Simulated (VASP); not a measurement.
# W in VASP: a series of runs, part 2 of 2

VASP 6.6.1.

## (4) Electric field gradients, LDA (zz strain of -2 %)

Contents of INCAR:

```
SYSTEM = W
PREC     = Accurate       ! precision mode
ENCUT    = 400            ! plane-wave cutoff, eV
EDIFF    = 1E-8           ! SCF threshold, eV
ISMEAR   = -1             ! smearing method
SIGMA    = 0.05           ! smearing width, eV
LREAL    = .FALSE.        ! projectors in reciprocal space
LASPH    = .TRUE.         ! aspherical terms in the spheres
NELM     = 120            ! most SCF steps
ALGO     = Normal         ! electronic algorithm
ISIF     = 2              ! what is computed and relaxed
LWAVE    = .FALSE.        ! write WAVECAR
LCHARG   = .FALSE.        ! write CHGCAR
LEFG     = .TRUE.       
NBANDS   = 13             ! bands
GGA_COMPAT= .FALSE.
```

Contents of KPOINTS:

```
Automatic mesh
0
G
  14 14 14
  0 0 0
```

Contents of POSCAR:

```
W
1.0
    0.0000000000      2.0300000000      1.9894000000
    2.0300000000      0.0000000000      1.9894000000
    2.0300000000      2.0300000000      0.0000000000
W
1
Direct
    0.0000000000      0.0000000000      0.0000000000
```

Potentials or basis: VASP PAW LDA potentials, release 64 (W_sv).

Command:

```sh
$ cat potpaw_LDA.64/W_sv/POTCAR > POTCAR
$ mpirun -np 1 vasp_std > vasp.out
```

OUTCAR:

```text
SYSTEM = W
   PREC = Accurate
   ENCUT = 400
   EDIFF = 1E-8
   ISMEAR = -1
   LREAL = .FALSE.
   LASPH = .TRUE.
   NELM = 120
   ISIF = 2

 ion  position               nearest neighbor table
   1  0.000  0.000  0.000-

  LATTYP: Found a body centered tetragonal cell.
 ALAT       =     2.8708535316
 C/A-ratio  =     1.3859292911

  Lattice vectors:

 A1 = (   0.0000000000,  -2.0300000000,  -1.9894000000)
 A2 = (   0.0000000000,   2.0300000000,  -1.9894000000)
[... 589 lines left out ...]
    total drift:                                0.000000     -0.000000      0.000000

  FREE ENERGIE OF THE ION-ELECTRON SYSTEM (eV)
  ---------------------------------------------------
  free  energy   TOTEN  =       -13.5993467149 eV

  energy  without entropy=      -13.5894808041  energy(sigma->0) =      -13.59441376

 Electric field gradients (V/A^2)
---------------------------------------------------------------------
 ion       V_xx      V_yy      V_zz      V_xy      V_xz      V_yz
---------------------------------------------------------------------
   1      -7.829    -7.829    15.657    -0.000     0.001     0.001
---------------------------------------------------------------------

 Electric field gradients after diagonalization (V/A^2)
 (convention: |V_zz| > |V_xx| > |V_yy|)
----------------------------------------------------------------------
 ion       V_xx      V_yy      V_zz     asymmetry (V_yy - V_xx)/ V_zz
----------------------------------------------------------------------
   1      -7.829    -7.828    15.657       0.000
----------------------------------------------------------------------

           NMR quadrupolar parameters

 Cq : quadrupolar parameter    Cq=e*Q*V_zz/h
 eta: asymmetry parameters     (V_yy - V_xx)/ V_zz
 Q  : nuclear electric quadrupole moment in mb (millibarn)
----------------------------------------------------------------------
 ion       Cq(MHz)       eta       Q (mb)
----------------------------------------------------------------------
   1       0.038       0.000       1.000
----------------------------------------------------------------------
```

stdout:

```text
POSCAR found type information on POSCAR W
 POSCAR found :  1 types and       1 ions
 scaLAPACK will be used
 LDA part: xc-table for (Slater(with rela. corr.)+CA(PZ))
 , standard interpolation
 POSCAR, INCAR and KPOINTS ok, starting setup
 FFT: planning ... GRIDC
 FFT: planning ... GRID_SOFT
 FFT: planning ... GRID
 WAVECAR not read
 entering main loop
ion   1
```

It took 28 s on 1 thread of Intel Xeon 8481C, shared host; peak memory 0.15 GiB.

Results:

| Item | Value |
| --- | --- |
| Free energy | -13.5993 eV |
| Pressure | -11.2 GPa |
| Band gap on the k mesh | zero (bands 7 and 8 overlap by 3.97 eV) |
| Largest electric field gradient by atom | W +15.7 V/Å² |

Stress tensor (GPa, compression positive):
```
 -9.04   0.00   0.00
  0.00  -9.04   0.00
  0.00   0.00 -15.61
```

Electric field gradients, principal values (V/Å²):
| atom | least | middle | greatest (by size) |
| --- | --- | --- | --- |
| 1 W | -7.828 | -7.829 | 15.657 |

Caveat: the cell differs from its parent crystal (zz strain of -2 %); the stress differs along the axes, from -16 to -9 GPa; without QUAD_EFG the Cq values of the log hold for a quadrupole moment of 1 mb, not for the nuclei; spin-orbit coupling is left out, which moves the levels of the heavy elements.

## (5) Electric field gradients, LDA (equal xx and yy strain of +3 %)

Contents of INCAR:

```
ALGO = Normal
EDIFF = 1E-8
ENCUT = 400
GGA = CA
GGA_COMPAT = F
ISIF = 2
ISMEAR = -1
LASPH = T
LCHARG = F
LEFG = T
LREAL = F
LWAVE = F
NBANDS = 13
NELM = 120
PREC = Accurate
SIGMA = 0.05
```

Contents of KPOINTS:

```
k-points
0
Gamma
  14 14 14
```

Contents of POSCAR:

```
W
1.0
    0.0000000000      2.0909000000      2.0300000000
    2.0909000000      0.0000000000      2.0300000000
    2.0909000000      2.0909000000      0.0000000000
W
1
Direct
    0.0000000000      0.0000000000      0.0000000000
```

Potentials or basis: VASP PAW LDA potentials, release 64 (W_sv).

Command:

```sh
$ cat potpaw_LDA.64/W_sv/POTCAR > POTCAR
$ mpirun -np 1 vasp_std > vasp.out
```

OUTCAR:

```text
EDIFF = 1E-8
   ENCUT = 400
   GGA = CA
   ISIF = 2
   ISMEAR = -1
   LASPH = T
   LREAL = F
   NELM = 120
   PREC = Accurate

 ion  position               nearest neighbor table
   1  0.000  0.000  0.000-

  LATTYP: Found a body centered tetragonal cell.
 ALAT       =     2.9569791376
 C/A-ratio  =     1.3730228761

  Lattice vectors:

 A1 = (   0.0000000000,  -2.0909000000,  -2.0300000000)
[... 589 lines left out ...]
 -----------------------------------------------------------------------------------
    total drift:                                0.000000     -0.000000     -0.000000

  FREE ENERGIE OF THE ION-ELECTRON SYSTEM (eV)
  ---------------------------------------------------
  free  energy   TOTEN  =       -13.4292624667 eV

  energy  without entropy=      -13.4183344716  energy(sigma->0) =      -13.42379847

 Electric field gradients (V/A^2)
---------------------------------------------------------------------
 ion       V_xx      V_yy      V_zz      V_xy      V_xz      V_yz
---------------------------------------------------------------------
   1      -7.379    -7.379    14.758    -0.000    -0.000    -0.000
---------------------------------------------------------------------

 Electric field gradients after diagonalization (V/A^2)
 (convention: |V_zz| > |V_xx| > |V_yy|)
----------------------------------------------------------------------
 ion       V_xx      V_yy      V_zz     asymmetry (V_yy - V_xx)/ V_zz
----------------------------------------------------------------------
   1      -7.379    -7.378    14.758       0.000
----------------------------------------------------------------------

           NMR quadrupolar parameters

 Cq : quadrupolar parameter    Cq=e*Q*V_zz/h
 eta: asymmetry parameters     (V_yy - V_xx)/ V_zz
 Q  : nuclear electric quadrupole moment in mb (millibarn)
----------------------------------------------------------------------
 ion       Cq(MHz)       eta       Q (mb)
----------------------------------------------------------------------
   1       0.036       0.000       1.000
----------------------------------------------------------------------
```

OSZICAR:

```text
N       E                     dE             d eps       ncg     rms          rms(c)
DAV:   1     0.722689729923E+02    0.72269E+02   -0.64737E+03  6421   0.101E+03
DAV:   2    -0.127686893030E+02   -0.85038E+02   -0.81830E+02  7169   0.276E+02
DAV:   3    -0.141869575674E+02   -0.14183E+01   -0.14110E+01  6974   0.357E+01
DAV:   4    -0.141934124276E+02   -0.64549E-02   -0.64546E-02  7084   0.264E+00
DAV:   5    -0.141934753900E+02   -0.62962E-04   -0.62962E-04  7129   0.244E-01    0.166E+01
DAV:   6    -0.135704975548E+02    0.62298E+00   -0.55410E-01  6754   0.919E+00    0.572E+00
DAV:   7    -0.134348618246E+02    0.13564E+00   -0.21482E-01  7179   0.528E+00    0.663E-01
DAV:   8    -0.134295386784E+02    0.53231E-02   -0.46164E-03  6429   0.915E-01    0.101E-01
DAV:   9    -0.134292581593E+02    0.28052E-03   -0.19409E-04  7339   0.139E-01    0.309E-02
DAV:  10    -0.134292624966E+02   -0.43373E-05   -0.58136E-06  6839   0.286E-02    0.200E-03
DAV:  11    -0.134292624707E+02    0.25922E-07   -0.20300E-07  7084   0.466E-03    0.446E-04
DAV:  12    -0.134292624667E+02    0.40627E-08   -0.34559E-09  4432   0.699E-04
   1 F= -.13429262E+02 E0= -.13423798E+02  d E =-.109280E-01
```

It took 17 s on 1 thread of Intel Xeon 8481C, shared host; peak memory 0.14 GiB.

Results:

```yaml
Free_energy: -13.4293 eV
Pressure: -29.1 GPa
Band_gap_on_the_k_mesh: zero (bands 7 and 8 overlap by 3.62 eV)
Largest_electric_field_gradient_by_atom: W +14.8 V/Å²
```

Electric field gradients, principal values (V/Å²):
| atom | least | middle | greatest (by size) |
| --- | --- | --- | --- |
| 1 W | -7.378 | -7.379 | 14.758 |

Caveat: the cell differs from its parent crystal (equal xx and yy strain of +3 %); the stress differs along the axes, from -35 to -26 GPa; without QUAD_EFG the Cq values of the log hold for a quadrupole moment of 1 mb, not for the nuclei; spin-orbit coupling is left out, which moves the levels of the heavy elements.

## (6) Electric field gradients, LDA (equal xx and yy strain of +2 %)

Contents of INCAR:

```
PREC = Accurate
ENCUT = 400
EDIFF = 1E-8
ISMEAR = -1
SIGMA = 0.05
LREAL = F
LASPH = T
NELM = 120
ALGO = Normal
ISIF = 2
LWAVE = F
LCHARG = F
GGA = CA
LEFG = T
NBANDS = 13
GGA_COMPAT = F
```

Contents of KPOINTS:

```
Automatic mesh
0
Gamma
  14 14 14
```

Contents of POSCAR:

```
W
1.0
    0.0000000000      2.0706000000      2.0300000000
    2.0706000000      0.0000000000      2.0300000000
    2.0706000000      2.0706000000      0.0000000000
W
1
Direct
    0.0000000000      0.0000000000      0.0000000000
```

Potentials or basis: VASP PAW LDA potentials, release 64 (W_sv).

Command:

```sh
$ cat potpaw_LDA.64/W_sv/POTCAR > POTCAR
$ mpirun -np 1 vasp_std > vasp.out
```

OUTCAR:

```text
PREC = Accurate
   ENCUT = 400
   EDIFF = 1E-8
   ISMEAR = -1
   LREAL = F
   LASPH = T
   NELM = 120
   ISIF = 2
   GGA = CA

 ion  position               nearest neighbor table
   1  0.000  0.000  0.000-

  LATTYP: Found a body centered tetragonal cell.
 ALAT       =     2.9282706022
 C/A-ratio  =     1.3864838847

  Lattice vectors:

 A1 = (   0.0000000000,  -2.0706000000,  -2.0300000000)
 A2 = (   0.0000000000,   2.0706000000,  -2.0300000000)
 A3 = (   2.0706000000,   0.0000000000,   2.0300000000)
[... 588 lines left out ...]
    total drift:                                0.000000      0.000000      0.000000

  FREE ENERGIE OF THE ION-ELECTRON SYSTEM (eV)
  ---------------------------------------------------
  free  energy   TOTEN  =       -13.4822763221 eV

  energy  without entropy=      -13.4713358664  energy(sigma->0) =      -13.47680609

 Electric field gradients (V/A^2)
---------------------------------------------------------------------
 ion       V_xx      V_yy      V_zz      V_xy      V_xz      V_yz
---------------------------------------------------------------------
   1      -4.768    -4.768     9.536    -0.000     0.000     0.000
---------------------------------------------------------------------

 Electric field gradients after diagonalization (V/A^2)
 (convention: |V_zz| > |V_xx| > |V_yy|)
----------------------------------------------------------------------
 ion       V_xx      V_yy      V_zz     asymmetry (V_yy - V_xx)/ V_zz
----------------------------------------------------------------------
   1      -4.769    -4.768     9.536       0.000
----------------------------------------------------------------------

           NMR quadrupolar parameters

 Cq : quadrupolar parameter    Cq=e*Q*V_zz/h
 eta: asymmetry parameters     (V_yy - V_xx)/ V_zz
 Q  : nuclear electric quadrupole moment in mb (millibarn)
----------------------------------------------------------------------
 ion       Cq(MHz)       eta       Q (mb)
----------------------------------------------------------------------
   1       0.023       0.000       1.000
----------------------------------------------------------------------
```

stdout:

```text
POSCAR found type information on POSCAR W
 POSCAR found :  1 types and       1 ions
 scaLAPACK will be used
 LDA part: xc-table for (Slater(with rela. corr.)+CA(PZ))
 , standard interpolation
 POSCAR, INCAR and KPOINTS ok, starting setup
 FFT: planning ... GRIDC
 FFT: planning ... GRID_SOFT
 FFT: planning ... GRID
 WAVECAR not read
 entering main loop
ion   1
```

Run time: 26 s. Hardware: 1 thread of Intel Xeon 8481C, shared host; peak memory 0.15 GiB.

What came out:

| Property | Result |
| --- | --- |
| Free energy | -13.4823 eV |
| Pressure | -25.3 GPa |
| Band gap on the k mesh | zero (bands 7 and 8 overlap by 3.63 eV) |
| Largest electric field gradient by atom | W +9.5 V/Å² |

Electric field gradients, principal values (V/Å²):
```tsv
atom	least	middle	greatest (by size)
1 W	-4.768	-4.769	9.536
```

Caveat: the cell differs from its parent crystal (equal xx and yy strain of +2 %); the stress differs along the axes, from -29 to -23 GPa; without QUAD_EFG the Cq values of the log hold for a quadrupole moment of 1 mb, not for the nuclei; spin-orbit coupling is left out, which moves the levels of the heavy elements.

## (7) The runs side by side

```csv
cell,gap on the mesh (eV),pressure (GPa)
"a = 2.842 Å, angles 61.3°, 1 atom",none,-16.1
"a = 2.828, b = 2.828, c = 2.871 Å, angles 59.5, 59.5, 61.0°, 1 atom",none,-8.5
"a = 2.842, b = 2.842, c = 2.871 Å, angles 59.7, 59.7, 60.7°, 1 atom",none,-11.2
"a = 2.914, b = 2.914, c = 2.957 Å, angles 59.5, 59.5, 61.0°, 1 atom",none,-29.1
"a = 2.900, b = 2.900, c = 2.928 Å, angles 59.7, 59.7, 60.7°, 1 atom",none,-25.3
```

Alike in all rows: task electric field gradients; level LDA; potentials or basis VASP PAW LDA potentials, release 64 (W_sv); no spin polarisation; k mesh 14 × 14 × 14; cutoff (eV) 400; smearing fermi-dirac 0.05 eV.

Caveats: spin-orbit coupling is left out, which moves the levels of the heavy elements; the cell stands under tension (at least some runs); the stress differs along the axes, from -15 to -5 GPa (at least some runs); the stress differs along the axes, from -16 to -9 GPa (at least some runs); the stress differs along the axes, from -35 to -26 GPa (at least some runs); the stress differs along the axes, from -29 to -23 GPa (at least some runs).

Total energies depend on the potentials used, so only differences within one code and one set of settings carry meaning.
